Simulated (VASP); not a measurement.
# TaAs (I4_1md) in VASP: a series of runs

Aim: see how the results for TaAs move with the level of theory and the settings. Levels: PBEsol+U, PBEsol. Tasks: single point.

All numbers are computed with VASP 6.6.1; they aren't measurements. Logs are shortened: lines on timing, memory, paths and dates and some standing lists are left out, and cuts for length are marked.

## Step 1: The cell of the first run

Symmetry: I4_1md, No. 109, tetragonal system. The conventional cell has a = 3.444 Å, b = 3.444 Å, c = 11.736 Å, α = 90.00°, β = 90.00°, γ = 90.00°. Ta (site symmetry 2mm) has 6 As at 2.61 to 2.62 Å within 3.4 Å. Within 3.4 Å of As (site symmetry 2mm) lie 6 Ta at 2.61 to 2.62 Å.

## Step 2: Single point, PBEsol+U

Contents of INCAR:

```
ALGO = Normal
EDIFF = 1E-7
ENCUT = 520
GGA = PS
ISIF = 2
ISMEAR = -1
LASPH = T
LCHARG = F
LDAU = T
LDAUJ = 0 0
LDAUL = 2 -1
LDAUPRINT = 1
LDAUTYPE = 2
LDAUU = 5 0
LMAXMIX = 4
LREAL = F
LWAVE = F
NBANDS = 24
NELM = 150
PREC = Accurate
SIGMA = 0.05
```

Contents of KPOINTS:

```
k-points
0
Gamma
  11 11 11
```

Contents of POSCAR:

```
TaAs
1.0
   -1.7218133622      1.7218133622      5.8679415361
    1.7218133622     -1.7218133622      5.8679415361
    1.7218133622      1.7218133622     -5.8679415361
Ta As
2 2
Direct
    0.4999673000      0.4999673000      0.0000000000
    0.2499673000      0.7499673000      0.5000000000
    0.0826321200      0.0826321200      0.0000000000
    0.8326321200      0.3326321200      0.5000000000
```

Potentials or basis: VASP PAW PBE potentials, release 64 (Ta_pv, As).

On the command line:

```bash
cat potpaw_PBE.64/Ta_pv/POTCAR potpaw_PBE.64/As/POTCAR > POTCAR
mpirun -np 1 vasp_std > vasp.out
```

OUTCAR:

```text
EDIFF = 1E-7
   ENCUT = 520
   GGA = PS
   ISIF = 2
   ISMEAR = -1
   LASPH = T
   LREAL = F
   NELM = 150
   PREC = Accurate

 ion  position               nearest neighbor table
   1  0.500  0.500  0.000-   4 2.61   4 2.61   3 2.62   3 2.62   3 2.62   3 2.62   2 3.40   2 3.40
                             2 3.40   2 3.40
   2  0.250  0.750  0.500-   3 2.61   3 2.61   4 2.62   4 2.62   4 2.62   4 2.62   1 3.40   1 3.40
                             1 3.40   1 3.40
   3  0.083  0.083  0.000-   2 2.61   2 2.61   1 2.62   1 2.62   1 2.62   1 2.62
   4  0.833  0.333  0.500-   1 2.61   1 2.61   2 2.62   2 2.62   2 2.62   2 2.62

  LATTYP: Found a body centered tetragonal cell.
 ALAT       =     3.4436267244
 C/A-ratio  =     3.4080009279

  Lattice vectors:

 A1 = (  -1.7218133622,   1.7218133622,   5.8679415361)
 A2 = (   1.7218133622,  -1.7218133622,   5.8679415361)
 A3 = (   1.7218133622,   1.7218133622,  -5.8679415361)

Analysis of symmetry for initial positions (statically):
=====================================================================
 Subroutine PRICEL returns:
 Original cell was already a primitive cell.

 Routine SETGRP: Setting up the symmetry group for a
 body centered tetragonal supercell.

 Subroutine GETGRP returns: Found  8 space group operations
 (whereof  4 operations were pure point group operations)
 out of a pool of 16 trial point group operations.

The static configuration has the point symmetry C_2v.
 The point group associated with its full space group is C_4v.

Analysis of symmetry for dynamics (positions and initial velocities):
=====================================================================
 Subroutine PRICEL returns:
 Original cell was already a primitive cell.

 Routine SETGRP: Setting up the symmetry group for a
 body centered tetragonal supercell.

 Subroutine GETGRP returns: Found  8 space group operations
 (whereof  4 operations were pure point group operations)
 out of a pool of 16 trial point group operations.

The dynamic configuration has the point symmetry C_2v.
[... 187 lines left out ...]
  0.0000  0.0000  0.0000  0.2216  0.0000
  0.0000  0.0000 -0.0019  0.0000  0.2031

spin component  2

  0.2309  0.0000  0.0000  0.0000  0.0000
  0.0000  0.2247  0.0000  0.0000  0.0000
  0.0000  0.0000  0.2322  0.0000 -0.0019
  0.0000  0.0000  0.0000  0.2216  0.0000
  0.0000  0.0000 -0.0019  0.0000  0.2031

 occupancies and eigenvectors

  o =  0.2030  v =  0.0000  0.0000 -0.0665  0.0000 -0.9978  0.0000  0.0000  0.0000  0.0000  0.0000      0.0000  0.0000  0.0000  0.0000  0.0000  0.0000  0.0000  0.0000  0.0000  0.0000
  o =  0.2030  v =  0.0000  0.0000  0.0000  0.0000  0.0000  0.0000  0.0000 -0.0665  0.0000 -0.9978      0.0000  0.0000  0.0000  0.0000  0.0000  0.0000  0.0000  0.0000  0.0000  0.0000
  o =  0.2216  v =  0.0000  0.0000  0.0000  1.0000  0.0000  0.0000  0.0000  0.0000  0.0000  0.0000      0.0000  0.0000  0.0000  0.0000  0.0000  0.0000  0.0000  0.0000  0.0000  0.0000
  o =  0.2216  v =  0.0000  0.0000  0.0000  0.0000  0.0000  0.0000  0.0000  0.0000  1.0000  0.0000      0.0000  0.0000  0.0000  0.0000  0.0000  0.0000  0.0000  0.0000  0.0000  0.0000
  o =  0.2247  v =  0.0000  0.0000  0.0000  0.0000  0.0000  0.0000  1.0000  0.0000  0.0000  0.0000      0.0000  0.0000  0.0000  0.0000  0.0000  0.0000  0.0000  0.0000  0.0000  0.0000
  o =  0.2247  v =  0.0000  1.0000  0.0000  0.0000  0.0000  0.0000  0.0000  0.0000  0.0000  0.0000      0.0000  0.0000  0.0000  0.0000  0.0000  0.0000  0.0000  0.0000  0.0000  0.0000
  o =  0.2309  v =  0.0000  0.0000  0.0000  0.0000  0.0000  1.0000  0.0000  0.0000  0.0000  0.0000      0.0000  0.0000  0.0000  0.0000  0.0000  0.0000  0.0000  0.0000  0.0000  0.0000
  o =  0.2309  v =  1.0000  0.0000  0.0000  0.0000  0.0000  0.0000  0.0000  0.0000  0.0000  0.0000      0.0000  0.0000  0.0000  0.0000  0.0000  0.0000  0.0000  0.0000  0.0000  0.0000
  o =  0.2323  v =  0.0000  0.0000 -0.9978  0.0000  0.0665  0.0000  0.0000  0.0000  0.0000  0.0000      0.0000  0.0000  0.0000  0.0000  0.0000  0.0000  0.0000  0.0000  0.0000  0.0000
  o =  0.2323  v =  0.0000  0.0000  0.0000  0.0000  0.0000  0.0000  0.0000 -0.9978  0.0000  0.0665      0.0000  0.0000  0.0000  0.0000  0.0000  0.0000  0.0000  0.0000  0.0000  0.0000

 number of electron      32.0000002 magnetization

 Free energy of the ion-electron system (eV)
  ---------------------------------------------------
  ext. energy  EPLUGINS =         0.00000000
  ---------------------------------------------------
  free energy    TOTEN  =       -28.77128382 eV

  energy without entropy =      -28.76725197  energy(sigma->0) =      -28.76926789

 E-fermi :   7.3977     XC(G=0): -12.0351

 val. band max:        7.3965839182   @ k =  -0.2727   0.2727   0.2727
 cond. band min:       7.4676071899   @ k =  -0.0909  -0.4545   0.0909
 fundamental gap:      0.0710232717
 Fermi energy:         7.3977130146

 k-point     1 :       0.0000    0.0000    0.0000
  band No.  band energies     occupation
      1     -28.7993      2.00000
      2     -28.7746      2.00000
      3     -28.7746      2.00000
      4     -28.6328      2.00000
      5     -28.6328      2.00000
      6     -28.5745      2.00000
[... 637 lines left out ...]
     23      11.4203      0.00000
     24      12.6708      0.00000

 [... further k-points ...]

------------------------ aborting loop because EDIFF is reached ----------------------------------------

  FORCE on cell =-STRESS in cart. coord.  units (eV):
  Direction    XX          YY          ZZ          XY          YZ          ZX
  --------------------------------------------------------------------------------------
  -------------------------------------------------------------------------------------
  Total        2.3467022      2.3467022      1.7262138      0.0000000      0.0000000      0.0000000
  in kB       54.0319497     54.0319497     39.7454357      0.0000000      0.0000000      0.0000000
  external PRESSURE =      49.2697784 kB  Pullay stress =       0.0000000 kB

 VOLUME and BASIS-vectors are now :
 -----------------------------------------------------------------------------
  energy-cutoff  :      520.00
  volume of cell :       69.59
      direct lattice vectors                 reciprocal lattice vectors
    -1.721813362  1.721813362  5.867941536     0.000000000  0.290391520  0.085208756
     1.721813362 -1.721813362  5.867941536     0.290391520  0.000000000  0.085208756
     1.721813362  1.721813362 -5.867941536     0.290391520  0.290391520  0.000000000

 POSITION                                       TOTAL-FORCE (eV/Angst)
 -----------------------------------------------------------------------------------
      0.00000      0.00000      5.86756        -0.000000      0.000000      0.024487
      1.72181      0.00000      2.93359         0.000000     -0.000000      0.024487
      0.00000      0.00000      0.96976         0.000000      0.000000     -0.024487
      0.00000      1.72181      3.90373         0.000000      0.000000     -0.024487
 -----------------------------------------------------------------------------------
    total drift:                                0.000000      0.000000      0.000210

  FREE ENERGIE OF THE ION-ELECTRON SYSTEM (eV)
  ---------------------------------------------------
  free  energy   TOTEN  =       -28.7712838163 eV

  energy  without entropy=      -28.7672519715  energy(sigma->0) =      -28.76926789
```

stdout:

```text
POSCAR found type information on POSCAR TaAs
 POSCAR found :  2 types and       4 ions
 scaLAPACK will be used
 -----------------------------------------------------------------------------
|                                                                             |
|                                                                             |
|     You enforced a specific xc type in the INCAR file but a different       |
|     I HOPE YOU KNOW WHAT YOU ARE DOING!                                     |
|                                                                             |
 -----------------------------------------------------------------------------

 LDA part: xc-table for (Slater+PW92), standard interpolation
 POSCAR, INCAR and KPOINTS ok, starting setup
 FFT: planning ... GRIDC
 FFT: planning ... GRID_SOFT
 FFT: planning ... GRID
 WAVECAR not read
 entering main loop
```

Wall time 3.7 min (1 thread of Intel Xeon 6975P-C (Granite Rapids), shared host); peak memory 0.44 GiB.

Results:

```
Free energy   : -28.7713 eV
Pressure      : 4.9 GPa
Largest force : 0.024 eV/Å
```

Forces on the atoms (eV/Å):
```
Ta   0.000  0.000  0.024
Ta   0.000  0.000  0.024
As   0.000  0.000 -0.024
As   0.000  0.000 -0.024
```

Eigenvalues of the final occupation matrices:
| site | spin | trace | eigenvalues |
| --- | --- | --- | --- |
| site 1 d | 1 | 1.11 | 0.20 0.22 0.22 0.23 0.23 |
| site 1 d | 2 | 1.11 | 0.20 0.22 0.22 0.23 0.23 |
| site 2 d | 1 | 1.11 | 0.20 0.22 0.22 0.23 0.23 |
| site 2 d | 2 | 1.11 | 0.20 0.22 0.22 0.23 0.23 |

Caveat: the PAW data sets were made with another functional, which shifts forces and pressure a little; spin-orbit coupling is left out, which moves the levels of the heavy elements; U without spin polarisation on a metal has little footing; the U is typed as a test and isn't derived for this compound.

[end of part 1 of 2]
